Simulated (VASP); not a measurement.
A run of VASP 6.6.1 is set up as follows.

Contents of INCAR:

```
PREC = Accurate
ENCUT = 520
EDIFF = 1E-7
ISMEAR = 0
SIGMA = 0.05
LREAL = False
LASPH = True
NELM = 100
ALGO = Normal
ISIF = 2
LWAVE = False
LCHARG = False
LDIPOL = True
IDIPOL = 3
DIPOL = 0.5 0.5 0.500
GGA = PS
ISYM = 0
NBANDS = 26
```

Contents of KPOINTS:

```
regular mesh
0
Gamma
  12 8 1
```

Contents of POSCAR:

```
C
1.0
    2.4589102516      0.0000000000      0.0000000000
   -1.2294551258      3.6674497090      0.0000000000
    0.0000000000      0.0000000000     23.9639274759
C
8
Direct
    0.7967867866      0.5935735732      0.3546997882
    0.3155952840      0.6311905680      0.3837555834
    0.3529778219      0.7059556438      0.4418813310
    0.8717863193      0.7435726386      0.4709371262
    0.9114590475      0.8229167302      0.5294957345
    0.4314731978      0.8629455113      0.5578911201
    0.4746415151      0.9492814399      0.6178463417
    0.9937938435      0.9875859175      0.6430381249
```

Potentials or basis: VASP PAW PBE potentials, release 64 (C).

Launch:

```console
$ cat potpaw_PBE.64/C/POTCAR > POTCAR
$ mpirun -np 1 vasp_std > vasp.out
```

Task: What does it give for the largest force?

Result: 3.021 eV/Å.

Task: Predict the band gap on the k mesh.

Result: Zero (bands 16 and 17 overlap by 0.36 eV).

Forces in eV/Å, atoms in the order of the input:
```
C    0.000  0.353  1.879
C    0.000 -0.577 -2.965
C    0.000  0.220  1.241
C    0.000 -0.014 -0.213
C    0.000  0.001 -0.004
C    0.000  0.000  0.012
C    0.000  0.005 -0.002
C    0.000  0.013  0.052
```

Caveat: the PAW data sets were made with another functional, which shifts forces and pressure a little.

Timing: the PBEsol single point behind this (8 atoms in its input) took 8.5 min on one MPI rank of Intel Xeon Platinum 8259CL (Skylake/Cascade Lake). The host was shared with other jobs.
